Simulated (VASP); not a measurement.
# C in VASP: single point with PBE+D3(BJ)

Aim: the single point of C with PBE+D3(BJ).

All numbers are computed with VASP 6.6.1; they aren't measurements. Logs are shortened: lines on timing, memory, paths and dates and some standing lists are left out, and cuts for length are marked.

### 1 The cell of the first run

The cell holds a slab with vacuum, 4 atoms: a = 2.373 Å, b = 2.513 Å, c = 23.922 Å, α = 90.00°, β = 90.00°, γ = 118.17°.

### 2 Single point, PBE+D3(BJ) (strain -0.0375 x Voigt [1, -1, 0, 0, 0, 0])

INCAR

```
SYSTEM = C
PREC = Accurate
ENCUT = 600
EDIFF = 1E-6
ISMEAR = 0
SIGMA = 0.15
LREAL = .False.
LASPH = .True.
NELM = 120
ALGO = Normal
ISIF = 2
LWAVE = .False.
LCHARG = .False.
GGA = PE
IVDW = 12
NBANDS = 16
GGA_COMPAT = .False.
```

KPOINTS

```
Automatic mesh
0
Gamma
  24 24 2
  0 0 0
```

POSCAR

```
C
1.0
    2.3728203115      0.0000000000      0.0000000000
   -1.1864101557      2.2150465127      0.0000000000
    0.0000000000      0.0000000000     23.9222939139
C
4
Direct
    0.0000000000      0.0000000000      0.5711557753
    0.0000000000      0.0000000000      0.4288442247
    0.3333333333      0.6666666667      0.4288237756
    0.6666666667      0.3333333333      0.5711762244
```

Potentials or basis: VASP PAW PBE potentials, release 64 (C).

On the command line:

```console
> cat potpaw_PBE.64/C/POTCAR > POTCAR
> mpirun -np 1 vasp_std > vasp.out
```

OUTCAR:

```text
SYSTEM = C
   PREC = Accurate
   ENCUT = 600
   EDIFF = 1E-6
   ISMEAR = 0
   LREAL = .False.
   LASPH = .True.
   NELM = 120
   ISIF = 2
   GGA = PE
   IVDW = 12
 IVDW          = 12

 ion  position               nearest neighbor table
   1  0.000  0.000  0.571-   4 1.40   4 1.40   4 1.48
   2  0.000  0.000  0.429-   3 1.40   3 1.40   3 1.48
   3  0.333  0.667  0.429-   2 1.40   2 1.40   2 1.48
   4  0.667  0.333  0.571-   1 1.40   1 1.40   1 1.48

  LATTYP: Found a base centered orthorhombic cell.
 ALAT       =     2.3728203115
 B/A-ratio  =     1.8670158056
 C/A-ratio  =    10.0817975124

  Lattice vectors:

 A1 = (   1.1864101557,  -2.2150465127,   0.0000000000)
 A2 = (   1.1864101558,   2.2150465127,   0.0000000000)
 A3 = (   0.0000000000,   0.0000000000,  23.9222939139)

Analysis of symmetry for initial positions (statically):
=====================================================================
 Subroutine PRICEL returns:
 Original cell was already a primitive cell.

 Routine SETGRP: Setting up the symmetry group for a
 base centered orthorhombic supercell.

 Subroutine GETGRP returns: Found  4 space group operations
 (whereof  4 operations were pure point group operations)
 out of a pool of  8 trial point group operations.

The static configuration has the point symmetry C_2h.

Analysis of symmetry for dynamics (positions and initial velocities):
=====================================================================
 Subroutine PRICEL returns:
 Original cell was already a primitive cell.

 Routine SETGRP: Setting up the symmetry group for a
 base centered orthorhombic supercell.

 Subroutine GETGRP returns: Found  4 space group operations
 (whereof  4 operations were pure point group operations)
 out of a pool of  8 trial point group operations.

The dynamic configuration has the point symmetry C_2h.

 Subroutine INISYM returns: Found  4 space group operations
 (whereof  4 operations are pure point group operations),
 and found     1 'primitive' translations

----------------------------------------------------------------------------------------

                                     Primitive cell

  volume of cell :     125.7334

  direct lattice vectors                    reciprocal lattice vectors
     2.372820311  0.000000000  0.000000000     0.421439413  0.225728894  0.000000000
    -1.186410156  2.215046513  0.000000000     0.000000000  0.451457788  0.000000000
     0.000000000  0.000000000 23.922293914     0.000000000  0.000000000  0.041802011

  length of vectors
     2.372820311  2.512767421 23.922293914     0.478084420  0.451457788  0.041802011

  position of ions in fractional coordinates (direct lattice)
     0.000000000  0.000000000  0.571155775
     0.000000000  0.000000000  0.428844225
     0.333333333  0.666666667  0.428823776
     0.666666667  0.333333333  0.571176224

  ion indices of the primitive-cell ions
   primitive index   ion index
                 1           1
                 2           2
                 3           3
                 4           4

----------------------------------------------------------------------------------------

 KPOINTS: Automatic mesh

Automatic generation of k-mesh.
 Grid dimensions read from file:
 generate k-points for:   24   24    2

 Generating k-lattice:

  Cartesian coordinates                     Fractional coordinates (reciprocal lattice)
     0.017559976  0.009405371  0.000000000     0.041666667 -0.000000000  0.000000000
     0.000000000  0.018810741  0.000000000     0.000000000  0.041666667  0.000000000
     0.000000000  0.000000000  0.020901006     0.000000000  0.000000000  0.500000000

  Length of vectors
     0.019920184  0.018810741  0.020901006

  Shift w.r.t. Gamma in fractional coordinates (k-lattice)
     0.000000000  0.000000000  0.000000000

 Subroutine IBZKPT returns following result:
 ===========================================

 Found    314 irreducible k-points:

 Following reciprocal coordinates:
            Coordinates               Weight
  0.000000  0.000000  0.000000      1.000000
  0.041667 -0.000000  0.000000      4.000000
  0.083333  0.000000  0.000000      4.000000
  0.125000 -0.000000  0.000000      4.000000
  0.166667  0.000000  0.000000      4.000000
  0.208333 -0.000000  0.000000      4.000000
[... 16 lines left out ...]
  0.375000  0.041667  0.000000      4.000000
  0.416667  0.041667  0.000000      4.000000
 [... further k-points ...]
   k-points           NKPTS =    314   k-points in BZ     NKDIM =    314   number of bands    NBANDS=     16
   number of dos      NEDOS =    301   number of ions     NIONS =      4
   total plane-waves  NPLWV =  76800
   dimension x,y,z NGX =    20 NGY =   20 NGZ =  192
   dimension x,y,z NGXF=    40 NGYF=   40 NGZF=  384
   ions per type =               4
   NGX,Y,Z   is equivalent  to a cutoff of  14.01, 13.23, 13.34 a.u.
   NGXF,Y,Z  is equivalent  to a cutoff of  28.03, 26.46, 26.69 a.u.
 SYSTEM =  C
   PREC   = accura    normal or accurate (medium, high low for compatibility)
   ISTART =      0    job   : 0-new  1-cont  2-samecut
   ICHARG =      2    charge: 1-file 2-atom 10-const
   ISPIN  =      1    spin polarized calculation?
   LNONCOLLINEAR =      F non collinear calculations
   LSORBIT =      F    spin-orbit coupling
   LASPH  =      T    aspherical Exc in radial PAW
   ENCUT  =  600.0 eV  44.10 Ry    6.64 a.u.   4.74  5.02 47.78*2*pi/ulx,y,z
   NELM   =    120;   NELMIN=  2; NELMDL= -5     # of ELM steps
   EDIFF  = 0.1E-05   stopping-criterion for ELM
   LREAL  =      F    real-space projection
   EDIFFG = 0.1E-04   stopping-criterion for IOM
   NSW    =      0    number of steps for IOM
   IBRION =     -1    ionic relax: 0-MD 1-quasi-New 2-CG
   NFREE  =      0    steps in history (QN), initial steepest desc. (CG)
   ISIF   =      2    stress and relaxation
   ISYM   =      2    0-nonsym 1-usesym 2-fastsym
   POTIM  = 0.5000    time-step for ionic-motion
   TEBEG  =    0.0;   TEEND  =   0.0 temperature during run
   PSTRESS=    0.0 pullay stress
   NELECT =      16.0000    total number of electrons
   NUPDOWN=      -1.0000    fix difference up-down
   EMIN   =  10.00;   EMAX   =-10.00  energy-range for DOS
   EFERMI =   0.00;   METHOD = LEGACY
   ISMEAR =     0;   SIGMA  =   0.15  broadening in eV -4-tet -1-fermi 0-gaus
   EFERMI_NEDOS =   21; number of points for ismear=-14 and -15
   IALGO  =     38    algorithm
   IMIX   =      4    mixing-type and parameters
     AMIX     =   0.40;   BMIX     =  1.00
     AMIX_MAG =   1.60;   BMIX_MAG =  1.00
  volume/ion in A,a.u.               =      31.43       212.12
  Fermi-wavevector in a.u.,A,eV,Ry     =   0.823439  1.556074  9.225450  0.678051
  Thomas-Fermi vector in A             =   1.934949
   LORBIT       =      0    0 simple, 1 ext, 2 COOP (PROOUT), +10 PAW based schemes
   GGA     = PE    functional components
   LHFCALC =     F    Hartree Fock is set to
   AEXX    =    0.0000 exact exchange contribution
   IVDW    =    12    specifies the selected vdW correction
   LEPSILON=     F    determine dielectric tensor
   LRPA    =     F    only Hartree local field effects (RPA)
 non-spin polarized calculation
 Gauss-broadening in eV      SIGMA  =   0.15
  energy-cutoff  :      600.00
  volume of cell :      125.73
 maximum number of plane-waves:      4244
   NGX =  9   NGY = 11   NGZ = 95

 number of electron      16.0000000 magnetization

 Free energy of the ion-electron system (eV)
  ---------------------------------------------------
  ext. energy  EPLUGINS =         0.00000000
  ---------------------------------------------------
  free energy    TOTEN  =       -36.60810286 eV

  energy without entropy =      -36.60799303  energy(sigma->0) =      -36.60804794

 E-fermi :  -1.6871     XC(G=0):  -3.2814

 val. band max:       -1.9186159620   @ k =   0.3750   0.2917   0.5000
 cond. band min:      -1.4544374679   @ k =   0.3750   0.2917   0.0000
 fundamental gap:      0.4641784941
 Fermi energy:        -1.6870895557

 k-point     1 :       0.0000    0.0000    0.0000
  band No.  band energies     occupation
      1     -21.3608      2.00000
      2     -21.2273      2.00000
      3      -9.8213      2.00000
      4      -8.9195      2.00000
      5      -5.0107      2.00000
      6      -5.0051      2.00000
[... 8 lines left out ...]
     15       5.1954      0.00000
     16       5.3005      0.00000

 k-point     2 :       0.0417   -0.0000    0.0000
  band No.  band energies     occupation
      1     -21.3179      2.00000
      2     -21.1847      2.00000
      3      -9.7693      2.00000
      4      -8.8689      2.00000
      5      -5.1098      2.00000
      6      -5.1031      2.00000
[... 8 lines left out ...]
     15       5.2519      0.00000
     16       5.4375      0.00000

 k-point     3 :       0.0833    0.0000    0.0000
  band No.  band energies     occupation
      1     -21.1893      2.00000
      2     -21.0572      2.00000
      3      -9.6136      2.00000
      4      -8.7177      2.00000
      5      -5.4022      2.00000
      6      -5.3947      2.00000
[... 8 lines left out ...]
     15       5.4245      0.00000
     16       5.7636      0.00000

 k-point     4 :       0.1250   -0.0000    0.0000
  band No.  band energies     occupation
      1     -20.9752      2.00000
      2     -20.8449      2.00000
      3      -9.3550      2.00000
      4      -8.4669      2.00000
      5      -5.9711      2.00000
      6      -5.9553      2.00000
[... 8 lines left out ...]
     15       5.7092      0.00000
     16       6.0313      0.00000

 k-point     5 :       0.1667    0.0000    0.0000
  band No.  band energies     occupation
      1     -20.6764      2.00000
      2     -20.5486      2.00000
      3      -8.9952      2.00000
      4      -8.1183      2.00000
      5      -6.8378      2.00000
      6      -6.8134      2.00000
[... 8 lines left out ...]
     15       5.9864      0.00000
     16       6.1711      0.00000

 k-point     6 :       0.2083   -0.0000    0.0000
  band No.  band energies     occupation
      1     -20.2937      2.00000
      2     -20.1689      2.00000
      3      -8.5365      2.00000
      4      -7.8482      2.00000
      5      -7.8170      2.00000
      6      -7.6737      2.00000
[... 8 lines left out ...]
     15       5.9417      0.00000
     16       6.5284      0.00000
[... 267 lines left out ...]
 k-point    21 :       0.2917    0.0417    0.0000
  band No.  band energies     occupation
      1     -18.9872      2.00000
      2     -18.8732      2.00000
      3     -10.5113      2.00000
      4     -10.4598      2.00000
      5      -7.9053      2.00000
      6      -7.8794      2.00000
[... 8 lines left out ...]
     15       5.9385      0.00000
     16       6.6665      0.00000

 k-point    22 :       0.3333    0.0417    0.0000
  band No.  band energies     occupation
      1     -18.3289      2.00000
      2     -18.2201      2.00000
      3     -11.6299      2.00000
      4     -11.5704      2.00000
      5      -8.2107      2.00000
      6      -8.1842      2.00000
[... 8 lines left out ...]
     15       6.8737      0.00000
     16       7.5989      0.00000

 k-point    23 :       0.3750    0.0417    0.0000
  band No.  band energies     occupation
      1     -17.5968      2.00000
      2     -17.4940      2.00000
      3     -12.7239      2.00000
      4     -12.6570      2.00000
      5      -8.4390      2.00000
      6      -8.4123      2.00000
[... 8 lines left out ...]
     15       7.9332      0.00000
     16       8.6471      0.00000

 k-point    24 :       0.4167    0.0417    0.0000
  band No.  band energies     occupation
      1     -16.7979      2.00000
      2     -16.7018      2.00000
      3     -13.7738      2.00000
      4     -13.7003      2.00000
      5      -8.5856      2.00000
      6      -8.5591      2.00000
[... 8 lines left out ...]
     15       9.1087      0.00000
     16       9.8066      0.00000

 [... further k-points ...]

------------------------ aborting loop because EDIFF is reached ----------------------------------------

 Edisp (eV)   -0.47110

 E8    (eV) :    -0.1409

  FORCE on cell =-STRESS in cart. coord.  units (eV):
  Direction    XX          YY          ZZ          XY          YZ          ZX
  --------------------------------------------------------------------------------------
  -------------------------------------------------------------------------------------
  Total       8.32997    -6.86174    -0.07003    -0.00000     0.00913     0.00000
  in kB     106.14591   -87.43676    -0.89239    -0.00000     0.11640     0.00000
  external pressure =        5.94 kB  Pullay stress =        0.00 kB

 VOLUME and BASIS-vectors are now :
 -----------------------------------------------------------------------------
  energy-cutoff  :      600.00
  volume of cell :      125.73
      direct lattice vectors                 reciprocal lattice vectors
     2.372820311  0.000000000  0.000000000     0.421439413  0.225728894  0.000000000
    -1.186410156  2.215046513  0.000000000     0.000000000  0.451457788  0.000000000
     0.000000000  0.000000000 23.922293914     0.000000000  0.000000000  0.041802011

 POSITION                                       TOTAL-FORCE (eV/Angst)
 -----------------------------------------------------------------------------------
      0.00000      0.00000     13.66336        -0.000000     -0.708044      0.003107
      0.00000      0.00000     10.25894         0.000000      0.708044     -0.003107
     -0.00000      1.47670     10.25845        -0.000000     -0.710614      0.001487
      1.18641      0.73835     13.66385         0.000000      0.710614     -0.001487
 -----------------------------------------------------------------------------------
    total drift:                                0.000000     -0.000000      0.000000

  FREE ENERGIE OF THE ION-ELECTRON SYSTEM (eV)
  ---------------------------------------------------
  free  energy   TOTEN  =       -37.0792026327 eV

  energy  without entropy=      -37.0790928020  energy(sigma->0) =      -37.07914772
```

Wall time 26 min (1 thread of Oxide Virtual Turin-like, shared host); peak memory 0.64 GiB.

Results:

```
Free energy                : -37.0792 eV
Largest force              : 0.711 eV/Å
Dispersion energy per atom : -0.118 eV
```

Forces in eV/Å, atoms in the order of the input:
```
C    0.000 -0.708  0.003
C    0.000  0.708 -0.003
C    0.000 -0.711  0.001
C    0.000  0.711 -0.001
```

Caveat: the cell differs from its parent crystal (strain -0.0375 x Voigt [1, -1, 0, 0, 0, 0]); there is no dipole correction, which matters where the two faces differ.
